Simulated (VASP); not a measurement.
Runs of VASP 6.6.1 on ZnSnP2. The structure is that of space group I-42d (No. 122), or close to it. The cells are those of the table. 

```tsv
cell	gap on the mesh (eV)	pressure (GPa)	largest force (eV/Å)
a = 7.024 Å, angles 135.3, 135.3, 65.0°, 8 atoms	0.73	4.4	0.23
a = 6.960 Å, angles 133.6, 133.6, 67.7°, 8 atoms	0.83	(a)	0.10
a = 6.788 Å, angles 133.7, 133.7, 67.6°, 8 atoms	(c)	9.7	0.30
a = 6.613 Å, angles 131.0, 131.0, 71.7°, 8 atoms	0.82	9.7	0.19
a = 6.900 Å, angles 131.9, 131.9, 70.3°, 8 atoms	0.81	0.1	0.03
a = 7.078 Å, angles 134.4, 134.4, 66.4°, 8 atoms	0.63	0.1	0.08
a = 6.672 Å, angles 130.2, 130.2, 73.1°, 8 atoms	0.73	4.3	0.01
a = 6.732 Å, angles 129.3, 129.3, 74.5°, 8 atoms	(b)	0.1	0.14
```

Alike in all rows: task single point; level PBEsol; potentials or basis VASP PAW PBE potentials, release 64 (Zn, Sn_d, P); no spin polarisation; k mesh 8 × 8 × 8; cutoff (eV) 500; smearing gaussian 0.05 eV.

Task: Fill in the values left out.

Result: (a) 2.1; (b) 0.59; (c) 0.80.

Caveats: the PAW data sets were made with another functional, which shifts forces and pressure a little; spin-orbit coupling is left out, which moves the levels of the heavy elements; semilocal functionals underestimate gaps, and a narrow one can read as zero (at least some runs); the cell stands under pressure (at least some runs); the stress differs along the axes, from -0 to 7 GPa (at least some runs).

A k mesh can miss the band edges, and the runs leave out spin-orbit coupling on Sn.

Time and hardware: 8 timed runs behind this (PBEsol single point; inputs of 8 atoms) needed 3.9 to 15 min of wall time each (median 7.9 min), on one MPI rank of various AMD EPYC and Intel Xeon processors. Launch command: `mpirun -np 1 vasp_std > vasp.out`. The hosts were shared, so the times are rough.
